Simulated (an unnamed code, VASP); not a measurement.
# One calculation of CuF, two programs

```
CELL_PARAMETERS angstrom
0.00000 2.19187 2.33937
2.06077 0.00000 2.33937
2.06077 2.19187 0.00000
ATOMIC_POSITIONS crystal
Cu 0.00000 0.00000 0.00000
F 0.50000 0.50000 0.50000
```

Alike in both runs: task relaxation of cell and atoms; functional PBE; k mesh 6 × 6 × 6; occupations gaussian, width 0.1 eV; no spin polarisation.

|  | VASP | unnamed code |
| --- | --- | --- |
| version | VASP 6.6.1 | unnamed code |
| potentials or method | VASP PAW PBE potentials, release 64 (Cu, F), cutoff 600 eV | scalar-relativistic, plane waves, PAW |
| valence electrons in the cell | 18 | 26 |

The unnamed code gave:

- relaxed volume (Å³/atom): 16.03
- relaxed cell length with the largest relative difference (Å): 4.144

**Question.** Estimate VASP's values.

**Answer.** Relaxed volume (Å³/atom): 13.72; relaxed cell length with the largest relative difference (Å): 3.779.

One of these differences is far larger than is usual between the two programs; its cause wasn't traced. VASP's potentials hold 18 valence electrons a cell and the unnamed code's 26, so a difference there can come from the potentials and not from the codes.

The k mesh is coarse, so the values compare programs but aren't converged. Noted on VASP's run: the volume moved by over 15 %.

Cost of the runs:

- unnamed code: 29 s of wall time on 1 thread of an Arm Neoverse V2, started by `dft run input.yaml --threads 1 --pin off --max-ram 2560MiB --backend cpu --events-out ev --progress --plain --runs-dir out`.

Each time is that of a single run on a shared host, so it is rough. The unnamed code's time covers its whole relaxation, of 23 steps. The unnamed code was a development build.
